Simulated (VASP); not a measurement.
A run of VASP 6.6.1 is set up as follows.

INCAR

```
ALGO     = Normal         # electronic algorithm
EDIFF    = 1E-6           # SCF threshold, eV
ENCUT    = 400            # plane-wave cutoff, eV
GGA      = PS             # functional
GGA_COMPAT= F            
ISIF     = 2              # what is computed and relaxed
ISMEAR   = 0              # smearing method
LASPH    = T              # aspherical terms in the spheres
LCHARG   = T              # write CHGCAR
LELF     = T              # ELF
LREAL    = F              # projectors in reciprocal space
LVHAR    = T            
LWAVE    = F              # write WAVECAR
NBANDS   = 86             # bands
NELM     = 120            # most SCF steps
PREC     = Accurate       # precision mode
SIGMA    = 0.15           # smearing width, eV
```

The input KPOINTS:

```
k-points
0
Gamma
  2 2 2
```

The input POSCAR:

```
K16H
1.0
   10.4600000000      0.0000000000      0.0000000000
    0.0000000000     10.4600000000      0.0000000000
    0.0000000000      0.0000000000     10.4600000000
K H
16 1
Direct
    0.0002125239      0.0304065966     -0.0294456023
    0.5000176864      0.0025407266     -0.0019423518
    0.0000418738      0.4508664436     -0.0268639579
    0.0000061185      0.0269504780      0.5487494264
    0.2472732314      0.2407858509      0.2622504780
    0.5000058317      0.4923697897      0.0131022945
    0.4999772467     -0.0134767686      0.5080768642
    0.7525130975      0.2407818356      0.2621896750
   -0.0002043021      0.4987425430      0.5018958891
    0.2331007648      0.7575123327      0.2424604207
    0.2511375717      0.2535500000      0.7465351816
    0.4999706501      0.5075553537      0.4938478967
    0.7667651052      0.7575405354      0.2424357553
    0.7480034417      0.2537857553      0.7461797323
    0.2465746654      0.7385994264      0.7603300191
    0.7532134799      0.7386577438      0.7603142447
   -0.0002826004      0.2137375717      0.7875264818
```

Potentials or basis: VASP PAW PBE potentials, release 64 (K_sv, H).

The run is started by

```console
$ cat potpaw_PBE.64/K_sv/POTCAR potpaw_PBE.64/H/POTCAR > POTCAR
$ mpirun -np 1 vasp_std > vasp.out
```

Estimate the band gap on the k mesh.

zero (an odd number of electrons rules out a gap without spin polarisation).

What does it give for the largest force?

0.013 eV/Å.

Predict the pressure.

-0.1 GPa.

Forces in eV/Å, atoms in the order of the input:
```
K   -0.002 -0.005  0.005
K   -0.001 -0.002  0.002
K   -0.002  0.006  0.004
K   -0.001 -0.005 -0.007
K   -0.001 -0.001 -0.001
K   -0.001  0.002  0.003
K   -0.001 -0.003 -0.002
K    0.002 -0.002 -0.001
K    0.000 -0.003  0.004
K   -0.005  0.001 -0.001
K    0.013  0.002 -0.002
K   -0.001  0.003 -0.004
K    0.005  0.001 -0.001
K   -0.006  0.000  0.001
K    0.000  0.000  0.000
K    0.001  0.001  0.001
H   -0.001  0.004 -0.002
```

Caveat: the PAW data sets were made with another functional, which shifts forces and pressure a little.

Timing: the PBEsol single point behind this (17 atoms in its input) took 27 min of wall time on one MPI rank of Intel Xeon 8259CL. The host was shared with other jobs, which can slow a run.
